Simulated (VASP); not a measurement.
# CeCr2B2C (P4/mmm) in VASP: single point with r2SCAN

Aim: the single point of CeCr2B2C with r2SCAN.

All numbers are computed with VASP 6.6.1; they aren't measurements. Logs are shortened: lines on timing, memory, paths and dates and some standing lists are left out, and cuts for length are marked.

**1. The cell of the first run**

Symmetry: P4/mmm, No. 123, tetragonal system. Conventional cell: a = 3.800 Å, b = 3.800 Å, c = 5.006 Å, α = 90.00°, β = 90.00°, γ = 90.00°. Ce (site symmetry 4/mmm) has 2 C at 2.50 Å and 8 B at 2.91 Å and 8 Cr at 3.14 Å within 3.3 Å. B (site symmetry 4mm) has 2 B at 2.24 to 2.76 Å and 4 Cr at 2.35 Å and 4 Ce at 2.91 Å within 3.0 Å. Cr (site symmetry mmm) has 2 C at 1.90 Å and 4 B at 2.35 Å within 2.5 Å. C (site symmetry 4/mmm) has 4 Cr at 1.90 Å within 2.5 Å.

**2. Single point, r2SCAN**

The input, POSCAR:

```
CeCr2B2C
1.0
    3.8004110000      0.0000000000      0.0000000000
    0.0000000000      3.8004110000      0.0000000000
    0.0000000000      0.0000000000      5.0056730000
Ce B Cr C
1 2 2 1
Direct
    0.0000000000      0.0000000000      0.0000000000
    0.5000000000      0.5000000000      0.2240000000
    0.5000000000      0.5000000000      0.7760000000
    0.0000000000      0.5000000000      0.5000000000
    0.5000000000      0.0000000000      0.5000000000
    0.0000000000      0.0000000000      0.5000000000
```

The input, INCAR.step1:

```
SYSTEM = CeCr2B2C
PREC = Accurate
ENCUT = 520
ISMEAR = -1
SIGMA = 0.1
LREAL = .False.
LASPH = .True.
NELM = 100
NBANDS = 32
GGA = PE
ALGO = Normal
EDIFF = 1E-4
LWAVE = .True.
LCHARG = .False.
```

The input, INCAR.step2:

```
SYSTEM = CeCr2B2C
PREC = Accurate
ENCUT = 520
EDIFF = 1E-6
ISMEAR = -1
SIGMA = 0.1
LREAL = .False.
LASPH = .True.
NELM = 100
ALGO = Normal
ISIF = 2
LWAVE = .False.
LCHARG = .True.
METAGGA = R2SCAN
LMIXTAU = .True.
LELF = .True.
LVHAR = .True.
NBANDS = 32
ISTART = 1
```

The input, KPOINTS:

```
regular mesh
0
Gamma
  6 6 5
  0 0 0
```

Potentials or basis: VASP PAW PBE potentials, release 64 (Ce, B, Cr_pv, C).

The run is started by

```bash
cat potpaw_PBE.64/Ce/POTCAR potpaw_PBE.64/B/POTCAR potpaw_PBE.64/Cr_pv/POTCAR potpaw_PBE.64/C/POTCAR > POTCAR
cp INCAR.step1 INCAR
mpirun -np 1 vasp_std > vasp.out
cp INCAR.step2 INCAR
mpirun -np 1 vasp_std > vasp.out
```

OUTCAR:

```text
SYSTEM = CeCr2B2C
   PREC = Accurate
   ENCUT = 520
   EDIFF = 1E-6
   ISMEAR = -1
   LREAL = .False.
   LASPH = .True.
   NELM = 100
   ISIF = 2
   METAGGA = R2SCAN
   ISTART = 1

 ion  position               nearest neighbor table
   1  0.000  0.000  0.000-   6 2.50   6 2.50   4 3.14   4 3.14   5 3.14   5 3.14   4 3.14   4 3.14
                             5 3.14   5 3.14
   2  0.500  0.500  0.224-   4 2.35   5 2.35   5 2.35   4 2.35
   3  0.500  0.500  0.776-   4 2.35   5 2.35   5 2.35   4 2.35
   4  0.000  0.500  0.500-   6 1.90   6 1.90   2 2.35   3 2.35   2 2.35   3 2.35   5 2.69   5 2.69
                             5 2.69   5 2.69   1 3.14   1 3.14   1 3.14   1 3.14
   5  0.500  0.000  0.500-   6 1.90   6 1.90   2 2.35   2 2.35   3 2.35   3 2.35   4 2.69   4 2.69
                             4 2.69   4 2.69   1 3.14   1 3.14   1 3.14   1 3.14
   6  0.000  0.000  0.500-   4 1.90   5 1.90   4 1.90   5 1.90   1 2.50   1 2.50

  LATTYP: Found a simple tetragonal cell.
 ALAT       =     3.8004110000
 C/A-ratio  =     1.3171399093

  Lattice vectors:

 A1 = (   3.8004110000,   0.0000000000,   0.0000000000)
 A2 = (   0.0000000000,   3.8004110000,   0.0000000000)
 A3 = (   0.0000000000,   0.0000000000,   5.0056730000)

Analysis of symmetry for initial positions (statically):
=====================================================================
 Subroutine PRICEL returns:
 Original cell was already a primitive cell.

 Routine SETGRP: Setting up the symmetry group for a
 simple tetragonal supercell.

 Subroutine GETGRP returns: Found 16 space group operations
 (whereof 16 operations were pure point group operations)
 out of a pool of 16 trial point group operations.

The static configuration has the point symmetry D_4h.

Analysis of symmetry for dynamics (positions and initial velocities):
=====================================================================
 Subroutine PRICEL returns:
 Original cell was already a primitive cell.

 Routine SETGRP: Setting up the symmetry group for a
 simple tetragonal supercell.

 Subroutine GETGRP returns: Found 16 space group operations
 (whereof 16 operations were pure point group operations)
 out of a pool of 16 trial point group operations.

The dynamic configuration has the point symmetry D_4h.

 Subroutine INISYM returns: Found 16 space group operations
 (whereof 16 operations are pure point group operations),
 and found     1 'primitive' translations

----------------------------------------------------------------------------------------

                                     Primitive cell

  volume of cell :      72.2976

  direct lattice vectors                    reciprocal lattice vectors
     3.800411000  0.000000000  0.000000000     0.263129435  0.000000000  0.000000000
     0.000000000  3.800411000  0.000000000     0.000000000  0.263129435  0.000000000
     0.000000000  0.000000000  5.005673000     0.000000000  0.000000000  0.199773337

  length of vectors
     3.800411000  3.800411000  5.005673000     0.263129435  0.263129435  0.199773337

  position of ions in fractional coordinates (direct lattice)
     0.000000000  0.000000000  0.000000000
     0.500000000  0.500000000  0.224000000
     0.500000000  0.500000000  0.776000000
     0.000000000  0.500000000  0.500000000
     0.500000000  0.000000000  0.500000000
     0.000000000  0.000000000  0.500000000

  ion indices of the primitive-cell ions
   primitive index   ion index
                 1           1
                 2           2
                 3           3
                 4           4
                 5           5
                 6           6

----------------------------------------------------------------------------------------

 KPOINTS: regular mesh

Automatic generation of k-mesh.
 Grid dimensions read from file:
 generate k-points for:    6    6    5

 Generating k-lattice:

  Cartesian coordinates                     Fractional coordinates (reciprocal lattice)
     0.043854906  0.000000000  0.000000000     0.166666667  0.000000000  0.000000000
     0.000000000  0.043854906  0.000000000     0.000000000  0.166666667  0.000000000
     0.000000000  0.000000000  0.039954667     0.000000000  0.000000000  0.200000000

  Length of vectors
     0.043854906  0.043854906  0.039954667

  Shift w.r.t. Gamma in fractional coordinates (k-lattice)
     0.000000000  0.000000000  0.000000000

 Subroutine IBZKPT returns following result:
 ===========================================

 Found     30 irreducible k-points:

 Following reciprocal coordinates:
            Coordinates               Weight
  0.000000  0.000000  0.000000      1.000000
  0.166667  0.000000  0.000000      4.000000
  0.333333  0.000000  0.000000      4.000000
  0.500000  0.000000  0.000000      2.000000
  0.166667  0.166667  0.000000      4.000000
  0.333333  0.166667  0.000000      8.000000
[... 16 lines left out ...]
  0.333333  0.000000  0.400000      8.000000
  0.500000  0.000000  0.400000      4.000000
 [... further k-points ...]
   k-points           NKPTS =     30   k-points in BZ     NKDIM =     30   number of bands    NBANDS=     32
   number of dos      NEDOS =    301   number of ions     NIONS =      6
   total plane-waves  NPLWV =  31360
   dimension x,y,z NGX =    28 NGY =   28 NGZ =   40
   dimension x,y,z NGXF=    56 NGYF=   56 NGZF=   80
   ions per type =               1   2   2   1
   NGX,Y,Z   is equivalent  to a cutoff of  12.25, 12.25, 13.28 a.u.
   NGXF,Y,Z  is equivalent  to a cutoff of  24.50, 24.50, 26.57 a.u.
 SYSTEM =  CeCr2B2C
   PREC   = accura    normal or accurate (medium, high low for compatibility)
   ISTART =      1    job   : 0-new  1-cont  2-samecut
   ICHARG =      0    charge: 1-file 2-atom 10-const
   ISPIN  =      1    spin polarized calculation?
   LNONCOLLINEAR =      F non collinear calculations
   LSORBIT =      F    spin-orbit coupling
   LASPH  =      T    aspherical Exc in radial PAW
   ENCUT  =  520.0 eV  38.22 Ry    6.18 a.u.   7.07  7.07  9.31*2*pi/ulx,y,z
   NELM   =    100;   NELMIN=  2; NELMDL=  0     # of ELM steps
   EDIFF  = 0.1E-05   stopping-criterion for ELM
   LREAL  =      F    real-space projection
   EDIFFG = 0.1E-04   stopping-criterion for IOM
   NSW    =      0    number of steps for IOM
   IBRION =     -1    ionic relax: 0-MD 1-quasi-New 2-CG
   NFREE  =      0    steps in history (QN), initial steepest desc. (CG)
   ISIF   =      2    stress and relaxation
   ISYM   =      2    0-nonsym 1-usesym 2-fastsym
   POTIM  = 0.5000    time-step for ionic-motion
   TEBEG  =    0.0;   TEEND  =   0.0 temperature during run
   PSTRESS=    0.0 pullay stress
   NELECT =      46.0000    total number of electrons
   NUPDOWN=      -1.0000    fix difference up-down
   EMIN   =  10.00;   EMAX   =-10.00  energy-range for DOS
   EFERMI =   0.00;   METHOD = LEGACY
   ISMEAR =    -1;   SIGMA  =   0.10  broadening in eV -4-tet -1-fermi 0-gaus
   EFERMI_NEDOS =   21; number of points for ismear=-14 and -15
   IALGO  =     38    algorithm
   IMIX   =      4    mixing-type and parameters
     AMIX     =   0.40;   BMIX     =  1.00
     AMIX_MAG =   1.60;   BMIX_MAG =  1.00
  volume/ion in A,a.u.               =      12.05        81.31
  Fermi-wavevector in a.u.,A,eV,Ry     =   1.408055  2.660838 26.975162  1.982618
  Thomas-Fermi vector in A             =   2.530251
   LORBIT       =      0    0 simple, 1 ext, 2 COOP (PROOUT), +10 PAW based schemes
   METAGGA = R2SCAN    functional components
   LHFCALC =     F    Hartree Fock is set to
   AEXX    =    0.0000 exact exchange contribution
   IVDW    =     0    specifies the selected vdW correction
   LEPSILON=     F    determine dielectric tensor
   LRPA    =     F    only Hartree local field effects (RPA)
 non-spin polarized calculation
  energy-cutoff  :      520.00
  volume of cell :       72.30
 maximum number of plane-waves:      1972
   NGX = 15   NGY = 15   NGZ = 19

 number of electron      45.9999964 magnetization

 Free energy of the ion-electron system (eV)
  ---------------------------------------------------
  ext. energy  EPLUGINS =         0.00000000
  ---------------------------------------------------
  free energy    TOTEN  =       -86.18781087 eV

  energy without entropy =      -86.01946081  energy(sigma->0) =      -86.10363584

 E-fermi :   8.5285     XC(G=0): -13.1698

 val. band max:        8.5035609352   @ k =   0.1667   0.0000   0.4000
 cond. band min:       8.5307509690   @ k =   0.5000   0.1667   0.2000
 fundamental gap:      0.0271900338
 Fermi energy:         8.5285251249

 k-point     1 :       0.0000    0.0000    0.0000
  band No.  band energies     occupation
      1     -36.3810      2.00000
      2     -36.3810      2.00000
      3     -36.0760      2.00000
      4     -36.0042      2.00000
      5     -35.9276      2.00000
      6     -35.9276      2.00000
[... 24 lines left out ...]
     31       9.8162      0.00001
     32      10.7898      0.00000

 k-point     2 :       0.1667    0.0000    0.0000
  band No.  band energies     occupation
      1     -36.3714      2.00000
      2     -36.3697      2.00000
      3     -36.0710      2.00000
      4     -36.0088      2.00000
      5     -35.9414      2.00000
      6     -35.9391      2.00000
[... 24 lines left out ...]
     31       9.7526      0.00001
     32      10.3385      0.00000
[... 733 lines left out ...]
     31       9.8243      0.00000
     32      10.3037      0.00000

 k-point    24 :       0.5000    0.0000    0.4000
  band No.  band energies     occupation
      1     -36.3378      2.00000
      2     -36.3312      2.00000
      3     -36.0402      2.00000
      4     -36.0390      2.00000
      5     -35.9876      2.00000
      6     -35.9783      2.00000
[... 24 lines left out ...]
     31       9.8146      0.00001
     32      10.4398      0.00000

 [... further k-points ...]

------------------------ aborting loop because EDIFF is reached ----------------------------------------

  FORCE on cell =-STRESS in cart. coord.  units (eV):
  Direction    XX          YY          ZZ          XY          YZ          ZX
  --------------------------------------------------------------------------------------
  -------------------------------------------------------------------------------------
  Total       -3.4058096     -3.4058096     -2.0457926      0.0000000      0.0000000      0.0000000
  in kB      -75.4757338    -75.4757338    -45.3365604      0.0000000      0.0000000      0.0000000
  external PRESSURE =     -65.4293426 kB  Pullay stress =       0.0000000 kB

 VOLUME and BASIS-vectors are now :
 -----------------------------------------------------------------------------
  energy-cutoff  :      520.00
  volume of cell :       72.30
      direct lattice vectors                 reciprocal lattice vectors
     3.800411000  0.000000000  0.000000000     0.263129435  0.000000000  0.000000000
     0.000000000  3.800411000  0.000000000     0.000000000  0.263129435  0.000000000
     0.000000000  0.000000000  5.005673000     0.000000000  0.000000000  0.199773337

 POSITION                                       TOTAL-FORCE (eV/Angst)
 -----------------------------------------------------------------------------------
      0.00000      0.00000      0.00000        -0.000000     -0.000000      0.000000
      1.90021      1.90021      1.12127        -0.000000      0.000000     -0.131559
      1.90021      1.90021      3.88440         0.000000      0.000000      0.131559
      0.00000      1.90021      2.50284        -0.000000     -0.000000      0.000000
      1.90021      0.00000      2.50284        -0.000000     -0.000000      0.000000
      0.00000      0.00000      2.50284        -0.000000     -0.000000      0.000000
 -----------------------------------------------------------------------------------
    total drift:                                0.000000      0.000000      0.000000

  FREE ENERGIE OF THE ION-ELECTRON SYSTEM (eV)
  ---------------------------------------------------
  free  energy   TOTEN  =       -86.1878108729 eV

  energy  without entropy=      -86.0194608056  energy(sigma->0) =      -86.10363584
```

It took 4.4 min on 1 thread of AMD EPYC 9R14 (Zen 4), shared host; peak memory 0.21 GiB.

Results:

```
Free energy            : -86.1878 eV
Pressure               : -6.5 GPa
Largest force          : 0.132 eV/Å
Band gap on the k mesh : zero (band 23 reaches 8.73 eV, above the bottom of band 24 at 8.32 eV)
```

Forces on the atoms (eV/Å):
```
Ce   0.000  0.000  0.000
B    0.000  0.000 -0.132
B    0.000  0.000  0.132
Cr   0.000  0.000  0.000
Cr   0.000  0.000  0.000
C    0.000  0.000  0.000
```

Stress tensor (GPa, compression positive):
```
-7.55  0.00  0.00
 0.00 -7.55  0.00
 0.00  0.00 -4.53
```

Levels at points of the mesh, in eV from the Fermi level:
| k point | band 19 | band 20 | band 21 | band 22 | band 23 | band 24 | band 25 | band 26 | band 27 | band 28 |
| --- | --- | --- | --- | --- | --- | --- | --- | --- | --- | --- |
| (0.00, 0.00, 0.00) | -2.34 | -1.43 | -0.85 | -0.26 | 0.21 | 0.21 | 0.36 | 0.36 | 0.61 | 0.79 |
| (0.50, 0.00, 0.00) | -2.49 | -1.68 | -1.09 | -0.26 | -0.15 | 0.05 | 0.64 | 0.78 | 0.84 | 0.93 |
| (0.50, 0.50, 0.00) | -2.59 | -1.80 | -1.80 | -0.47 | -0.47 | 0.49 | 0.88 | 0.88 | 0.92 | 0.98 |

Caveat: the PAW data sets were made with another functional, which shifts forces and pressure a little; spin-orbit coupling is left out, which moves the levels of the heavy elements; without U or exact exchange the f levels are misplaced, which can close gaps and shift moments and volumes. Spin polarisation is off, so any magnetic state and its effect on volume and gap are missing.
